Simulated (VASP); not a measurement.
# ZnS (F-43m) in VASP: further runs

The runs below take ZnS through single point, with PBE, HSE06.

Everything below comes from runs of VASP 6.6.1. Logs are shortened: lines on timing, memory, paths and dates and some standing lists are left out, and cuts for length are marked.

## (1) The cell of the first run

The structure is cubic, space group F-43m (No. 216). Conventional cell: a = 5.388 Å, b = 5.388 Å, c = 5.388 Å, α = 90.00°, β = 90.00°, γ = 90.00°. Within 3.1 Å of Zn (site symmetry -43m) lie 4 S at 2.33 Å. S (site symmetry -43m) has 4 Zn at 2.33 Å within 3.1 Å.

## (2) Single point, PBE

File INCAR:

```
SYSTEM = ZnS
ALGO     = Normal         ! electronic algorithm
EDIFF    = 1E-6           ! SCF threshold, eV
ENCUT    = 520            ! plane-wave cutoff, eV
GGA      = PE             ! functional
ISIF     = 2              ! what is computed and relaxed
ISMEAR   = 0              ! smearing method
LASPH    = .True.         ! aspherical terms in the spheres
LCHARG   = .False.        ! write CHGCAR
LREAL    = .False.        ! projectors in reciprocal space
LWAVE    = .False.        ! write WAVECAR
NBANDS   = 16             ! bands
NELM     = 100            ! most SCF steps
PREC     = Accurate       ! precision mode
SIGMA    = 0.01           ! smearing width, eV
```

File KPOINTS:

```
k-points
0
Gamma
  6 6 6
  0 0 0
```

File POSCAR:

```
ZnS
1.0
    0.0000000000      2.6940955541      2.6940955541
    2.6940955541      0.0000000000      2.6940955541
    2.6940955541      2.6940955541      0.0000000000
Zn S
1 1
Direct
    0.2500000000      0.2500000000      0.2500000000
    0.0000000000      0.0000000000      0.0000000000
```

Potentials or basis: VASP PAW PBE potentials, release 64 (Zn, S).

Launch:

```console
> cat potpaw_PBE.64/Zn/POTCAR potpaw_PBE.64/S/POTCAR > POTCAR
> mpirun -np 1 vasp_std > vasp.out
```

OUTCAR:

```text
SYSTEM = ZnS
   EDIFF = 1E-6
   ENCUT = 520
   GGA = PE
   ISIF = 2
   ISMEAR = 0
   LASPH = .True.
   LREAL = .False.
   NELM = 100
   PREC = Accurate

 ion  position               nearest neighbor table
   1  0.250  0.250  0.250-   2 2.33   2 2.33   2 2.33   2 2.33
   2  0.000  0.000  0.000-   1 2.33   1 2.33   1 2.33   1 2.33

  LATTYP: Found a face centered cubic cell.
 ALAT       =     5.3881911082

  Lattice vectors:

 A1 = (   0.0000000000,   2.6940955541,   2.6940955541)
 A2 = (   2.6940955541,   0.0000000000,   2.6940955541)
 A3 = (   2.6940955541,   2.6940955541,   0.0000000000)

Analysis of symmetry for initial positions (statically):
=====================================================================
 Subroutine PRICEL returns:
 Original cell was already a primitive cell.

 Routine SETGRP: Setting up the symmetry group for a
 face centered cubic supercell.

 Subroutine GETGRP returns: Found 24 space group operations
 (whereof 24 operations were pure point group operations)
 out of a pool of 48 trial point group operations.

The static configuration has the point symmetry T_d .

Analysis of symmetry for dynamics (positions and initial velocities):
=====================================================================
 Subroutine PRICEL returns:
 Original cell was already a primitive cell.

 Routine SETGRP: Setting up the symmetry group for a
 face centered cubic supercell.

 Subroutine GETGRP returns: Found 24 space group operations
 (whereof 24 operations were pure point group operations)
 out of a pool of 48 trial point group operations.

The dynamic configuration has the point symmetry T_d .

 Subroutine INISYM returns: Found 24 space group operations
 (whereof 24 operations are pure point group operations),
 and found     1 'primitive' translations

----------------------------------------------------------------------------------------

                                     Primitive cell

  volume of cell :      39.1083

  direct lattice vectors                    reciprocal lattice vectors
     0.000000000  2.694095554  2.694095554    -0.185591042  0.185591042  0.185591042
     2.694095554  0.000000000  2.694095554     0.185591042 -0.185591042  0.185591042
     2.694095554  2.694095554  0.000000000     0.185591042  0.185591042 -0.185591042

  length of vectors
     3.810026471  3.810026471  3.810026471     0.321453113  0.321453113  0.321453113

  position of ions in fractional coordinates (direct lattice)
     0.250000000  0.250000000  0.250000000
     0.000000000  0.000000000  0.000000000

  ion indices of the primitive-cell ions
   primitive index   ion index
                 1           1
                 2           2

----------------------------------------------------------------------------------------

 KPOINTS: k-points

Automatic generation of k-mesh.
 Grid dimensions read from file:
 generate k-points for:    6    6    6

 Generating k-lattice:

  Cartesian coordinates                     Fractional coordinates (reciprocal lattice)
    -0.030931840  0.030931840  0.030931840     0.166666667  0.000000000  0.000000000
     0.030931840 -0.030931840  0.030931840     0.000000000  0.166666667  0.000000000
     0.030931840  0.030931840 -0.030931840     0.000000000  0.000000000  0.166666667

  Length of vectors
     0.053575519  0.053575519  0.053575519

  Shift w.r.t. Gamma in fractional coordinates (k-lattice)
     0.000000000  0.000000000  0.000000000

 Subroutine IBZKPT returns following result:
 ===========================================

 Found     16 irreducible k-points:

 Following reciprocal coordinates:
            Coordinates               Weight
  0.000000  0.000000  0.000000      1.000000
  0.166667  0.000000  0.000000      8.000000
  0.333333  0.000000  0.000000      8.000000
  0.500000  0.000000  0.000000      4.000000
  0.166667  0.166667  0.000000      6.000000
  0.333333  0.166667  0.000000     24.000000
[... 8 lines left out ...]
 -0.333333  0.333333  0.166667     24.000000
 -0.333333  0.500000  0.166667     12.000000
   k-points           NKPTS =     16   k-points in BZ     NKDIM =     16   number of bands    NBANDS=     16
   number of dos      NEDOS =    301   number of ions     NIONS =      2
   total plane-waves  NPLWV =  21952
   dimension x,y,z NGX =    28 NGY =   28 NGZ =   28
   dimension x,y,z NGXF=    56 NGYF=   56 NGZF=   56
   ions per type =               1   1
   NGX,Y,Z   is equivalent  to a cutoff of  12.22, 12.22, 12.22 a.u.
   NGXF,Y,Z  is equivalent  to a cutoff of  24.43, 24.43, 24.43 a.u.
 SYSTEM =  ZnS
   PREC   = accura    normal or accurate (medium, high low for compatibility)
   ISTART =      0    job   : 0-new  1-cont  2-samecut
   ICHARG =      2    charge: 1-file 2-atom 10-const
   ISPIN  =      1    spin polarized calculation?
   LNONCOLLINEAR =      F non collinear calculations
   LSORBIT =      F    spin-orbit coupling
   LASPH  =      T    aspherical Exc in radial PAW
   ENCUT  =  520.0 eV  38.22 Ry    6.18 a.u.   7.08  7.08  7.08*2*pi/ulx,y,z
   NELM   =    100;   NELMIN=  2; NELMDL= -5     # of ELM steps
   EDIFF  = 0.1E-05   stopping-criterion for ELM
   LREAL  =      F    real-space projection
   EDIFFG = 0.1E-04   stopping-criterion for IOM
   NSW    =      0    number of steps for IOM
   IBRION =     -1    ionic relax: 0-MD 1-quasi-New 2-CG
   NFREE  =      0    steps in history (QN), initial steepest desc. (CG)
   ISIF   =      2    stress and relaxation
   ISYM   =      2    0-nonsym 1-usesym 2-fastsym
   POTIM  = 0.5000    time-step for ionic-motion
   TEBEG  =    0.0;   TEEND  =   0.0 temperature during run
   PSTRESS=    0.0 pullay stress
   NELECT =      18.0000    total number of electrons
   NUPDOWN=      -1.0000    fix difference up-down
   EMIN   =  10.00;   EMAX   =-10.00  energy-range for DOS
   EFERMI =   0.00;   METHOD = LEGACY
   ISMEAR =     0;   SIGMA  =   0.01  broadening in eV -4-tet -1-fermi 0-gaus
   EFERMI_NEDOS =   21; number of points for ismear=-14 and -15
   IALGO  =     38    algorithm
   IMIX   =      4    mixing-type and parameters
     AMIX     =   0.40;   BMIX     =  1.00
     AMIX_MAG =   1.60;   BMIX_MAG =  1.00
  volume/ion in A,a.u.               =      19.55       131.96
  Fermi-wavevector in a.u.,A,eV,Ry     =   1.263987  2.388589 21.737533  1.597664
  Thomas-Fermi vector in A             =   2.397316
   LORBIT       =      0    0 simple, 1 ext, 2 COOP (PROOUT), +10 PAW based schemes
   GGA     = PE    functional components
   LHFCALC =     F    Hartree Fock is set to
   AEXX    =    0.0000 exact exchange contribution
   IVDW    =     0    specifies the selected vdW correction
   LEPSILON=     F    determine dielectric tensor
   LRPA    =     F    only Hartree local field effects (RPA)
 non-spin polarized calculation
 Gauss-broadening in eV      SIGMA  =   0.01
  energy-cutoff  :      520.00
  volume of cell :       39.11
 maximum number of plane-waves:      1067
   NGX = 15   NGY = 15   NGZ = 15

 number of electron      18.0000006 magnetization

 Free energy of the ion-electron system (eV)
  ---------------------------------------------------
  ext. energy  EPLUGINS =         0.00000000
  ---------------------------------------------------
  free energy    TOTEN  =        -6.83958948 eV

  energy without entropy =       -6.83958948  energy(sigma->0) =       -6.83958948

 E-fermi :   2.2368     XC(G=0):  -9.6707

 val. band max:        2.1915126433   @ k =   0.0000   0.0000   0.0000
 cond. band min:       4.3435307223   @ k =   0.0000   0.0000   0.0000
 fundamental gap:      2.1520180790
 Fermi energy:         2.2368049249

 k-point     1 :       0.0000    0.0000    0.0000
  band No.  band energies     occupation
      1     -11.0103      2.00000
      2      -4.1848      2.00000
      3      -4.1848      2.00000
      4      -4.1848      2.00000
      5      -3.6763      2.00000
      6      -3.6763      2.00000
[... 8 lines left out ...]
     15      13.9635      0.00000
     16      14.1106      0.00000

 k-point     2 :       0.1667    0.0000    0.0000
  band No.  band energies     occupation
      1     -10.8046      2.00000
      2      -4.1788      2.00000
      3      -4.1488      2.00000
      4      -4.1488      2.00000
      5      -3.6783      2.00000
      6      -3.6783      2.00000
[... 8 lines left out ...]
     15      13.1728      0.00000
     16      14.9297      0.00000

 k-point     3 :       0.3333    0.0000    0.0000
  band No.  band energies     occupation
      1     -10.3376      2.00000
      2      -4.0890      2.00000
      3      -4.0890      2.00000
      4      -4.0232      2.00000
      5      -3.6642      2.00000
      6      -3.6642      2.00000
[... 8 lines left out ...]
     15      13.7900      0.00000
     16      14.0841      0.00000

 k-point     4 :       0.5000    0.0000    0.0000
  band No.  band energies     occupation
      1     -10.0667      2.00000
      2      -4.0677      2.00000
      3      -4.0677      2.00000
      4      -3.6453      2.00000
      5      -3.6453      2.00000
      6      -3.4709      2.00000
[... 8 lines left out ...]
     15      15.6217      0.00000
     16      15.6217      0.00000
[... 172 lines left out ...]
 k-point    14 :       0.5000    0.3333    0.1667
  band No.  band energies     occupation
      1     -10.0133      2.00000
      2      -4.0941      2.00000
      3      -4.0025      2.00000
      4      -3.8843      2.00000
      5      -3.6531      2.00000
      6      -3.6007      2.00000
[... 8 lines left out ...]
     15      16.1914      0.00000
     16      16.8074      0.00000

 k-point    15 :      -0.3333    0.3333    0.1667
  band No.  band energies     occupation
      1      -9.8289      2.00000
      2      -4.0512      2.00000
      3      -3.9601      2.00000
      4      -3.7308      2.00000
      5      -3.6871      2.00000
      6      -3.3579      2.00000
[... 8 lines left out ...]
     15      15.9776      0.00000
     16      16.6596      0.00000

 k-point    16 :      -0.3333    0.5000    0.1667
  band No.  band energies     occupation
      1      -9.7444      2.00000
      2      -4.0957      2.00000
      3      -3.8846      2.00000
      4      -3.7962      2.00000
      5      -3.6530      2.00000
      6      -3.3147      2.00000
[... 8 lines left out ...]
     15      16.1308      0.00000
     16      17.0950      0.00000

------------------------ aborting loop because EDIFF is reached ----------------------------------------

  FORCE on cell =-STRESS in cart. coord.  units (eV):
  Direction    XX          YY          ZZ          XY          YZ          ZX
  --------------------------------------------------------------------------------------
  -------------------------------------------------------------------------------------
  Total        0.6037987      0.6037987      0.6037987     -0.0000000     -0.0000000     -0.0000000
  in kB       24.7362458     24.7362458     24.7362458     -0.0000000     -0.0000000     -0.0000000
  external PRESSURE =      24.7362458 kB  Pullay stress =       0.0000000 kB

 VOLUME and BASIS-vectors are now :
 -----------------------------------------------------------------------------
  energy-cutoff  :      520.00
  volume of cell :       39.11
      direct lattice vectors                 reciprocal lattice vectors
     0.000000000  2.694095554  2.694095554    -0.185591042  0.185591042  0.185591042
     2.694095554  0.000000000  2.694095554     0.185591042 -0.185591042  0.185591042
     2.694095554  2.694095554  0.000000000     0.185591042  0.185591042 -0.185591042

 POSITION                                       TOTAL-FORCE (eV/Angst)
 -----------------------------------------------------------------------------------
      1.34705      1.34705      1.34705         0.000000      0.000000      0.000000
      0.00000      0.00000      0.00000        -0.000000     -0.000000     -0.000000
 -----------------------------------------------------------------------------------
    total drift:                               -0.000001     -0.000001     -0.000001

  FREE ENERGIE OF THE ION-ELECTRON SYSTEM (eV)
  ---------------------------------------------------
  free  energy   TOTEN  =        -6.8395894767 eV

  energy  without entropy=       -6.8395894767  energy(sigma->0) =       -6.83958948
```

It took 10 s on 1 thread of AMD EPYC 7R13 (Zen 3), shared host; peak memory 0.12 GiB.

Results:

```
Free energy            : -6.8396 eV
Pressure               : 2.5 GPa
Band gap on the k mesh : 2.15 eV
```

Levels at points of the mesh, in eV from the valence-band top:
```
           k point  band 6  band 7  band 8  band 9  band 10  band 11  band 12  band 13
(0.00, 0.00, 0.00)   -5.87    0.00    0.00    0.00     2.15     6.39     6.39     6.39
(0.50, 0.00, 0.00)   -5.66   -5.35   -0.88   -0.88     3.33     6.92     6.92     8.91
(0.50, 0.50, 0.00)   -5.65   -4.59   -2.25   -2.25     3.39     4.07    11.04    12.03
```

## (3) Single point, HSE06

POSCAR is that of step 2.

File INCAR.step1:

```
SYSTEM = ZnS
PREC     = Accurate       ! precision mode
ENCUT    = 520            ! plane-wave cutoff, eV
EDIFF    = 1E-5           ! SCF threshold, eV
ISMEAR   = 0              ! smearing method
SIGMA    = 0.01           ! smearing width, eV
LREAL    = .False.        ! projectors in reciprocal space
LASPH    = .True.         ! aspherical terms in the spheres
NELM     = 100            ! most SCF steps
ALGO     = Normal         ! electronic algorithm
ISIF     = 2              ! what is computed and relaxed
LWAVE    = .True.         ! write WAVECAR
LCHARG   = .False.        ! write CHGCAR
NBANDS   = 16             ! bands
GGA      = PE             ! functional
```

File INCAR.step2:

```
SYSTEM = ZnS
PREC     = Accurate       ! precision mode
ENCUT    = 520            ! plane-wave cutoff, eV
EDIFF    = 1E-6           ! SCF threshold, eV
ISMEAR   = 0              ! smearing method
SIGMA    = 0.01           ! smearing width, eV
LREAL    = .False.        ! projectors in reciprocal space
LASPH    = .True.         ! aspherical terms in the spheres
NELM     = 100            ! most SCF steps
ALGO     = Normal         ! electronic algorithm
ISIF     = 2              ! what is computed and relaxed
LWAVE    = .False.        ! write WAVECAR
LCHARG   = .False.        ! write CHGCAR
GGA      = PE             ! functional
LHFCALC  = .True.         ! exact exchange
HFSCREEN = 0.2079         ! screening, 1/A
PRECFOCK = Normal       
NBANDS   = 16             ! bands
ISTART   = 1
```

File KPOINTS:

```
regular mesh
0
Gamma
  4 4 4
  0 0 0
```

Potentials or basis: VASP PAW PBE potentials, release 64 (Zn, S).

Launch:

```console
> cat potpaw_PBE.64/Zn/POTCAR potpaw_PBE.64/S/POTCAR > POTCAR
> cp INCAR.step1 INCAR
> mpirun -np 1 vasp_std > vasp.out
> cp INCAR.step2 INCAR
> mpirun -np 1 vasp_std > vasp.out
```

Wall time 9.3 min (1 thread of AMD EPYC 7R13 (Zen 3), shared host); peak memory 0.23 GiB.

The run converged. Its results:

- Free energy: -8.3331 eV
- Pressure: 1.9 GPa
- Band gap on the k mesh: 3.38 eV

Levels at points of the mesh, in eV from the valence-band top:
```
           k point  band 6  band 7  band 8  band 9  band 10  band 11  band 12  band 13
(0.00, 0.00, 0.00)   -7.43    0.00    0.00    0.00     3.38     7.68     7.68     7.68
(0.50, 0.00, 0.00)   -7.19   -5.66   -0.93   -0.93     4.57     8.17     8.17    10.25
(0.50, 0.50, 0.00)   -7.15   -5.03   -2.38   -2.38     4.36     5.26    12.63    13.76
```

Caveat: the k points lie up to 0.50 Å⁻¹ apart; the PAW data sets were made with another functional, which shifts forces and pressure a little.
